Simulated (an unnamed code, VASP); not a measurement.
HgS: VASP beside the unnamed code

INCAR

```
SYSTEM = HgS
PREC     = Accurate       ! precision mode
ENCUT    = 500            ! plane-wave cutoff, eV
EDIFF    = 1E-7           ! SCF threshold, eV
ISMEAR   = 0              ! smearing method
SIGMA    = 0.02           ! smearing width, eV
LREAL    = .FALSE.        ! projectors in reciprocal space
LASPH    = .TRUE.         ! aspherical terms in the spheres
NELM     = 120            ! most SCF steps
ALGO     = Normal         ! electronic algorithm
ISIF     = 3              ! what is computed and relaxed
LWAVE    = .FALSE.        ! write WAVECAR
LCHARG   = .FALSE.        ! write CHGCAR
GGA      = PS             ! functional
IBRION   = 2              ! ionic algorithm
NSW      = 100            ! ionic steps
EDIFFG   = -0.005         ! ionic threshold
GGA_COMPAT= .FALSE.      
NELMIN   = 4
```

Contents of KPOINTS:

```
Automatic mesh
0
G
  9 9 4
  0 0 0
```

The input POSCAR:

```
HgS
1.0
    4.1450000000      0.0000000000      0.0000000000
   -2.0725000000      3.5896752987      0.0000000000
    0.0000000000      0.0000000000      9.4960000000
Hg S
3 3
Direct
    0.7198000000      0.0000000000      0.6666666667
    0.0000000000      0.7198000000      0.3333333333
    0.2802000000      0.2802000000      0.0000000000
    0.4889000000      0.0000000000      0.1666666667
    0.0000000000      0.4889000000      0.8333333333
    0.5111000000      0.5111000000      0.5000000000
```

Input for the unnamed code:

```yaml
crystal:
  lattice:
    - [4.145, 0.0, 0.0]
    - [-2.0725, 3.5896752987, 0.0]
    - [0.0, 0.0, 9.496]
  atoms:
    - { symbol: Hg, position: [0.7198, 0.0, 0.6666666667] }
    - { symbol: Hg, position: [0.0, 0.7198, 0.3333333333] }
    - { symbol: Hg, position: [0.2802, 0.2802, 0.0] }
    - { symbol: S, position: [0.4889, 0.0, 0.1666666667] }
    - { symbol: S, position: [0.0, 0.4889, 0.8333333333] }
    - { symbol: S, position: [0.5111, 0.5111, 0.5] }
basis:
  ecutwfc: 420
kpoints:
  mp_grid: { grid: [9, 9, 4] }
hamiltonian:
  xc: pbesol
scf:
  occupations: { method: gaussian, width: 0.02 }
output:
  forces: true
  stress: true
  eigenvalues: true
  write_density: true
  write_potential: true
  elf: true
  volumetric_format: npy
relax:
  adjacent_minimum: "off"
  f_tol: 0.005
  max_steps: 80
  cell: { stress_tol: 0.05 }
```

Alike in both runs: task relaxation of cell and atoms; functional PBEsol; k mesh 9 × 9 × 4; occupations gaussian, width 0.02 eV; no spin polarisation.

|  | VASP | unnamed code |
| --- | --- | --- |
| version | VASP 6.6.1 | unnamed code |
| potentials or method | VASP PAW PBE potentials, release 64 (Hg, S), cutoff 500 eV | scalar-relativistic, plane waves, PAW |
| valence electrons in the cell | 54 | 78 |

VASP gave:

* gap on the k mesh at the Fermi level, each at its own relaxed structure (eV): 1.17
* relaxed volume (Å³/atom): 23.25
* relaxed cell length with the largest relative difference (Å): 9.423

Question: What did the unnamed code give for the same quantities?

Answer: gap on the k mesh at the Fermi level, each at its own relaxed structure (eV): 1.23; relaxed volume (Å³/atom): 23.26; relaxed cell length with the largest relative difference (Å): 9.408.

VASP's potentials were made for PBE, not for PBEsol. VASP's potentials hold 54 valence electrons a cell and the unnamed code's 78, so a difference there can come from the potentials and not from the codes.

Spin-orbit coupling is off throughout.

How long it took:

|  | VASP | unnamed code |
| --- | --- | --- |
| wall time | not given | 117 s |
| run on | 1 core | 4 threads |
| processor | AMD EPYC 9R45 (Zen 5) | Intel Xeon at 2.5 GHz (Skylake/Cascade Lake) |
| launch command | `mpirun -np 1 vasp_std > vasp.out` | `dft run input.yaml --threads 4 --pin off --max-ram 10240MiB --backend cpu --events-out ev --progress --plain --runs-dir out` |

Each time is that of a single run on a host shared with other jobs, which can slow it. The unnamed code's time covers its whole relaxation, of 6 steps. The unnamed code was a development build. These times show the scale of the cost.
